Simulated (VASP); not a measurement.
# Ir3C2 (P6/mmm) in VASP: single point with PBE

Aim: the single point of Ir3C2 with PBE.

Program: VASP 6.6.1. These are calculated values, not measurements. Logs are shortened: lines on timing, memory, paths and dates and some standing lists are left out, and cuts for length are marked.

### Step 1. The cell of the first run

It takes space group P6/mmm (No. 191, hexagonal). The conventional cell has a = 5.579 Å, b = 5.579 Å, c = 2.744 Å, α = 90.00°, β = 90.00°, γ = 120.00°. Ir (site symmetry mmm) has 4 C at 2.12 Å and 6 Ir at 2.74 to 2.79 Å within 2.8 Å. Within 2.8 Å of C (site symmetry -6m2) lie 6 Ir at 2.12 Å and 2 C at 2.74 Å.

The cell was generated, and may not be a known phase.

### Step 2. Single point, PBE

Contents of INCAR:

```
  PREC = Accurate
  ENCUT = 700
  EDIFF = 1E-6
  ISMEAR = 0
  SIGMA = 0.1
  LREAL = False
  LASPH = True
  NELM = 120
  ALGO = Normal
  ISIF = 2
  LWAVE = False
  LCHARG = False
  GGA = PE
  NBANDS = 38
  GGA_COMPAT = False
```

Contents of KPOINTS:

```
Automatic mesh
0
Gamma
  12 12 14
```

Contents of POSCAR:

```
Ir3C2
1.0
    5.5787165563      0.0000000000      0.0000000000
   -2.7893582782      4.8313102583      0.0000000000
    0.0000000000      0.0000000000      2.7435591882
Ir C
3 2
Direct
    0.5000000000      0.0000000000      0.5000000000
    0.0000000000      0.5000000000      0.5000000000
    0.5000000000      0.5000000000      0.5000000000
    0.6666666667      0.3333333333      0.0000000000
    0.3333333333      0.6666666667      0.0000000000
```

Potentials or basis: VASP PAW PBE potentials, release 64 (Ir_sv_GW, C).

Launch:

```
$ cat potpaw_PBE.64/Ir_sv_GW/POTCAR potpaw_PBE.64/C/POTCAR > POTCAR
$ mpirun -np 1 vasp_std > vasp.out
```

OUTCAR:

```text
PREC = Accurate
   ENCUT = 700
   EDIFF = 1E-6
   ISMEAR = 0
   LREAL = False
   LASPH = True
   NELM = 120
   ISIF = 2
   GGA = PE

 ion  position               nearest neighbor table
   1  0.500  0.000  0.500-   4 2.12   5 2.12   4 2.12   5 2.12   2 2.79   2 2.79   3 2.79   3 2.79

   2  0.000  0.500  0.500-   4 2.12   5 2.12   4 2.12   5 2.12   3 2.79   3 2.79   1 2.79   1 2.79

   3  0.500  0.500  0.500-   4 2.12   5 2.12   4 2.12   5 2.12   2 2.79   2 2.79   1 2.79   1 2.79

   4  0.667  0.333  0.000-   2 2.12   2 2.12   1 2.12   1 2.12   3 2.12   3 2.12
   5  0.333  0.667  0.000-   2 2.12   2 2.12   1 2.12   1 2.12   3 2.12   3 2.12

  LATTYP: Found a hexagonal cell.
 ALAT       =     5.5787165563
 C/A-ratio  =     0.4917903895

  Lattice vectors:

 A1 = (   5.5787165563,   0.0000000000,   0.0000000000)
 A2 = (  -2.7893582782,   4.8313102583,   0.0000000000)
 A3 = (   0.0000000000,   0.0000000000,   2.7435591882)

Analysis of symmetry for initial positions (statically):
=====================================================================
 Subroutine PRICEL returns:
 Original cell was already a primitive cell.

 Routine SETGRP: Setting up the symmetry group for a
 hexagonal supercell.

 Subroutine GETGRP returns: Found 24 space group operations
 (whereof 24 operations were pure point group operations)
 out of a pool of 24 trial point group operations.

The static configuration has the point symmetry D_6h.

Analysis of symmetry for dynamics (positions and initial velocities):
=====================================================================
 Subroutine PRICEL returns:
 Original cell was already a primitive cell.

 Routine SETGRP: Setting up the symmetry group for a
 hexagonal supercell.

 Subroutine GETGRP returns: Found 24 space group operations
 (whereof 24 operations were pure point group operations)
 out of a pool of 24 trial point group operations.

The dynamic configuration has the point symmetry D_6h.

 Subroutine INISYM returns: Found 24 space group operations
 (whereof 24 operations are pure point group operations),
 and found     1 'primitive' translations

----------------------------------------------------------------------------------------

                                     Primitive cell

  volume of cell :      73.9458

  direct lattice vectors                    reciprocal lattice vectors
     5.578716556  0.000000000  0.000000000     0.179252699  0.103491594  0.000000000
    -2.789358278  4.831310258  0.000000000     0.000000000  0.206983188  0.000000000
     0.000000000  0.000000000  2.743559188     0.000000000  0.000000000  0.364490041

  length of vectors
     5.578716556  5.578716556  2.743559188     0.206983188  0.206983188  0.364490041

  position of ions in fractional coordinates (direct lattice)
     0.500000000  0.000000000  0.500000000
     0.000000000  0.500000000  0.500000000
     0.500000000  0.500000000  0.500000000
     0.666666667  0.333333333  0.000000000
     0.333333333  0.666666667  0.000000000

  ion indices of the primitive-cell ions
   primitive index   ion index
                 1           1
                 2           2
                 3           3
                 4           4
                 5           5

----------------------------------------------------------------------------------------

 KPOINTS: Automatic mesh

Automatic generation of k-mesh.
 Grid dimensions read from file:
 generate k-points for:   12   12   14

 Generating k-lattice:

  Cartesian coordinates                     Fractional coordinates (reciprocal lattice)
     0.014937725  0.008624300  0.000000000     0.083333333 -0.000000000  0.000000000
     0.000000000  0.017248599  0.000000000     0.000000000  0.083333333  0.000000000
     0.000000000  0.000000000  0.026035003     0.000000000  0.000000000  0.071428571

  Length of vectors
     0.017248599  0.017248599  0.026035003

  Shift w.r.t. Gamma in fractional coordinates (k-lattice)
     0.000000000  0.000000000  0.000000000

 Subroutine IBZKPT returns following result:
 ===========================================

 Found    152 irreducible k-points:

 Following reciprocal coordinates:
            Coordinates               Weight
  0.000000  0.000000  0.000000      1.000000
  0.083333  0.000000  0.000000      6.000000
  0.166667  0.000000  0.000000      6.000000
  0.250000  0.000000  0.000000      6.000000
  0.333333  0.000000  0.000000      6.000000
  0.416667  0.000000  0.000000      6.000000
[... 16 lines left out ...]
  0.250000  0.000000  0.071429     12.000000
  0.333333  0.000000  0.071429     12.000000
 [... further k-points ...]
   k-points           NKPTS =    152   k-points in BZ     NKDIM =    152   number of bands    NBANDS=     38
   number of dos      NEDOS =    301   number of ions     NIONS =      5
   total plane-waves  NPLWV =  55296
   dimension x,y,z NGX =    48 NGY =   48 NGZ =   24
   dimension x,y,z NGXF=    96 NGYF=   96 NGZF=   48
   ions per type =               3   2
   NGX,Y,Z   is equivalent  to a cutoff of  14.30, 14.30, 14.54 a.u.
   NGXF,Y,Z  is equivalent  to a cutoff of  28.61, 28.61, 29.09 a.u.
 SYSTEM =  unknown system
   PREC   = accura    normal or accurate (medium, high low for compatibility)
   ISTART =      0    job   : 0-new  1-cont  2-samecut
   ICHARG =      2    charge: 1-file 2-atom 10-const
   ISPIN  =      1    spin polarized calculation?
   LNONCOLLINEAR =      F non collinear calculations
   LSORBIT =      F    spin-orbit coupling
   LASPH  =      T    aspherical Exc in radial PAW
   ENCUT  =  700.0 eV  51.45 Ry    7.17 a.u.  12.03 12.03  5.92*2*pi/ulx,y,z
   NELM   =    120;   NELMIN=  2; NELMDL= -5     # of ELM steps
   EDIFF  = 0.1E-05   stopping-criterion for ELM
   LREAL  =      F    real-space projection
   EDIFFG = 0.1E-04   stopping-criterion for IOM
   NSW    =      0    number of steps for IOM
   IBRION =     -1    ionic relax: 0-MD 1-quasi-New 2-CG
   NFREE  =      0    steps in history (QN), initial steepest desc. (CG)
   ISIF   =      2    stress and relaxation
   ISYM   =      2    0-nonsym 1-usesym 2-fastsym
   POTIM  = 0.5000    time-step for ionic-motion
   TEBEG  =    0.0;   TEEND  =   0.0 temperature during run
   PSTRESS=    0.0 pullay stress
   NELECT =      59.0000    total number of electrons
   NUPDOWN=      -1.0000    fix difference up-down
   EMIN   =  10.00;   EMAX   =-10.00  energy-range for DOS
   EFERMI =   0.00;   METHOD = LEGACY
   ISMEAR =     0;   SIGMA  =   0.10  broadening in eV -4-tet -1-fermi 0-gaus
   EFERMI_NEDOS =   21; number of points for ismear=-14 and -15
   IALGO  =     38    algorithm
   IMIX   =      4    mixing-type and parameters
     AMIX     =   0.40;   BMIX     =  1.00
     AMIX_MAG =   1.60;   BMIX_MAG =  1.00
  volume/ion in A,a.u.               =      14.79        99.80
  Fermi-wavevector in a.u.,A,eV,Ry     =   1.518405  2.869370 31.368966  2.305554
  Thomas-Fermi vector in A             =   2.627530
   LORBIT       =      0    0 simple, 1 ext, 2 COOP (PROOUT), +10 PAW based schemes
   GGA     = PE    functional components
   LHFCALC =     F    Hartree Fock is set to
   AEXX    =    0.0000 exact exchange contribution
   IVDW    =     0    specifies the selected vdW correction
   LEPSILON=     F    determine dielectric tensor
   LRPA    =     F    only Hartree local field effects (RPA)
 non-spin polarized calculation
 Gauss-broadening in eV      SIGMA  =   0.10
  energy-cutoff  :      700.00
  volume of cell :       73.95
 maximum number of plane-waves:      3146
   NGX = 25   NGY = 25   NGZ = 11

 number of electron      59.0000000 magnetization

 Free energy of the ion-electron system (eV)
  ---------------------------------------------------
  ext. energy  EPLUGINS =         0.00000000
  ---------------------------------------------------
  free energy    TOTEN  =       -42.77071809 eV

  energy without entropy =      -42.76324472  energy(sigma->0) =      -42.76698140

 E-fermi :   7.3506     XC(G=0): -11.6898

 val. band max:        7.3474395748   @ k =   0.2500   0.0000   0.0000
 cond. band min:       7.3531115493   @ k =   0.0833   0.0000   0.1429
 fundamental gap:      0.0056719746
 Fermi energy:         7.3506155787

 k-point     1 :       0.0000    0.0000    0.0000
  band No.  band energies     occupation
      1     -85.2702      2.00000
      2     -85.2463      2.00000
      3     -85.2463      2.00000
      4     -42.7844      2.00000
      5     -42.3881      2.00000
      6     -42.3881      2.00000
[... 30 lines left out ...]
     37      13.1143      0.00000
     38      15.3575      0.00000

 k-point     2 :       0.0833    0.0000    0.0000
  band No.  band energies     occupation
      1     -85.2698      2.00000
      2     -85.2467      2.00000
      3     -85.2463      2.00000
      4     -42.7783      2.00000
      5     -42.3937      2.00000
      6     -42.3874      2.00000
[... 30 lines left out ...]
     37      13.1666      0.00000
     38      15.2415      0.00000

 k-point     3 :       0.1667    0.0000    0.0000
  band No.  band energies     occupation
      1     -85.2687      2.00000
      2     -85.2477      2.00000
      3     -85.2463      2.00000
      4     -42.7608      2.00000
      5     -42.4101      2.00000
      6     -42.3856      2.00000
[... 30 lines left out ...]
     37      13.3227      0.00000
     38      14.9123      0.00000

 k-point     4 :       0.2500    0.0000    0.0000
  band No.  band energies     occupation
      1     -85.2672      2.00000
      2     -85.2494      2.00000
      3     -85.2463      2.00000
      4     -42.7336      2.00000
      5     -42.4357      2.00000
      6     -42.3831      2.00000
[... 30 lines left out ...]
     37      13.5742      0.00000
     38      14.4196      0.00000
[... 703 lines left out ...]
      4     -42.7580      2.00000
      5     -42.4078      2.00000
      6     -42.3834      2.00000
[... 30 lines left out ...]
     37      13.5448      0.00000
     38      14.4927      0.00000

 k-point    23 :       0.2500    0.0000    0.0714
  band No.  band energies     occupation
      1     -85.2662      2.00000
      2     -85.2484      2.00000
      3     -85.2453      2.00000
      4     -42.7308      2.00000
      5     -42.4334      2.00000
      6     -42.3809      2.00000
[... 30 lines left out ...]
     37      13.8134      0.00000
     38      14.0102      0.00000

 k-point    24 :       0.3333    0.0000    0.0714
  band No.  band energies     occupation
      1     -85.2642      2.00000
      2     -85.2504      2.00000
      3     -85.2453      2.00000
      4     -42.6977      2.00000
      5     -42.4650      2.00000
      6     -42.3784      2.00000
[... 30 lines left out ...]
     37      13.9555      0.00000
     38      14.1881      0.00000

 [... further k-points ...]

------------------------ aborting loop because EDIFF is reached ----------------------------------------

  FORCE on cell =-STRESS in cart. coord.  units (eV):
  Direction    XX          YY          ZZ          XY          YZ          ZX
  --------------------------------------------------------------------------------------
  -------------------------------------------------------------------------------------
  Total       -0.1042745     -0.1042745     -0.1049427      0.0000000     -0.0000000     -0.0000000
  in kB       -2.2593061     -2.2593061     -2.2737832      0.0000000     -0.0000000     -0.0000000
  external PRESSURE =      -2.2641318 kB  Pullay stress =       0.0000000 kB

 VOLUME and BASIS-vectors are now :
 -----------------------------------------------------------------------------
  energy-cutoff  :      700.00
  volume of cell :       73.95
      direct lattice vectors                 reciprocal lattice vectors
     5.578716556  0.000000000  0.000000000     0.179252699  0.103491594  0.000000000
    -2.789358278  4.831310258  0.000000000     0.000000000  0.206983188  0.000000000
     0.000000000  0.000000000  2.743559188     0.000000000  0.000000000  0.364490041

 POSITION                                       TOTAL-FORCE (eV/Angst)
 -----------------------------------------------------------------------------------
      2.78936      0.00000      1.37178        -0.000000      0.000000     -0.000000
     -1.39468      2.41566      1.37178        -0.000000      0.000000     -0.000000
      1.39468      2.41566      1.37178        -0.000000      0.000000     -0.000000
      2.78936      1.61044      0.00000        -0.000000      0.000000     -0.000000
     -0.00000      3.22087      0.00000         0.000000      0.000000      0.000000
 -----------------------------------------------------------------------------------
    total drift:                               -0.000000      0.000000     -0.000000

  FREE ENERGIE OF THE ION-ELECTRON SYSTEM (eV)
  ---------------------------------------------------
  free  energy   TOTEN  =       -42.7707180864 eV

  energy  without entropy=      -42.7632447222  energy(sigma->0) =      -42.76698140
```

Wall time 6.1 min (1 thread of Intel Xeon Platinum 8488C (Sapphire Rapids), shared host); peak memory 0.62 GiB.

Results:

```
Free energy            : -42.7707 eV
Pressure               : -0.2 GPa
Band gap on the k mesh : zero (an odd number of electrons rules out a gap without spin polarisation)
```

Levels at points of the mesh, in eV from the Fermi level:
```
           k point  band 27  band 28  band 29  band 30  band 31  band 32  band 33  band 34
(0.00, 0.00, 0.00)    -1.42    -0.87    -0.43    -0.43     0.12     0.93     2.22     2.22
(0.50, 0.00, 0.00)    -1.54    -0.93    -0.60    -0.10     0.45     0.81     1.55     3.22
(0.00, 0.00, 0.50)    -0.78    -0.78     1.11     1.24     1.24     1.70     4.89     5.49
(0.50, 0.00, 0.50)    -1.40    -0.88    -0.85     1.21     1.31     1.76     4.32     5.53
```

Caveat: spin-orbit coupling is left out, which moves the levels of the heavy elements.
